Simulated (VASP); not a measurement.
Wanted: the native input for a VASP 6.6.1 run.

| Quantity | Value |
| --- | --- |
| Task | single point |
| Functional | LDA |
| Potentials or basis | VASP PAW LDA potentials, release 64 (Ti_sv, Te) |
| Cutoff | 500 eV |
| k mesh | 6 × 6 × 4 |
| Occupations | fermi-dirac, width 0.02 eV |
| Spin | no spin polarisation |
| Dipole correction | no |
| Further INCAR settings | ALGO = Normal; EDIFF = 1e-06; NBANDS = 19 |

The structure of TiTe2 lies in POSCAR:

```
TiTe2
1.0
    3.7903815437      0.0000000000      0.0000000000
   -1.8951907719      3.2825667069      0.0000000000
    0.0000000000      0.0000000000      6.5558879831
Ti Te
1 2
Direct
    0.0000000000      0.0000000000      0.0000000000
    0.6666666667      0.3333333333      0.2577957668
    0.3333333333      0.6666666667      0.7422042332
```

These files were run (other wordings do the same):

INCAR

```
ALGO = Normal
EDIFF = 1E-6
ENCUT = 500
GGA = CA
GGA_COMPAT = False
ISIF = 2
ISMEAR = -1
LASPH = True
LCHARG = False
LREAL = False
LWAVE = False
NBANDS = 19
NELM = 120
PREC = Accurate
SIGMA = 0.02
```

KPOINTS

```
k-points
0
Gamma
  6 6 4
```

Potentials or basis: VASP PAW LDA potentials, release 64 (Ti_sv, Te).

Command:

```console
$ cat potpaw_LDA.64/Ti_sv/POTCAR potpaw_LDA.64/Te/POTCAR > POTCAR
$ mpirun -np 1 vasp_std > vasp.out
```

It gave:

- Pressure: -4.0 GPa
- Largest force: 0.199 eV/Å
- Band gap on the k mesh: zero (bands 12 and 13 overlap by 0.62 eV)

Caveat: the cell stands under tension; spin-orbit coupling is left out, which moves the levels of the heavy elements.

It took 58 s on 1 thread of Intel Xeon 8481C, on a shared host, peak memory 0.18 GiB.
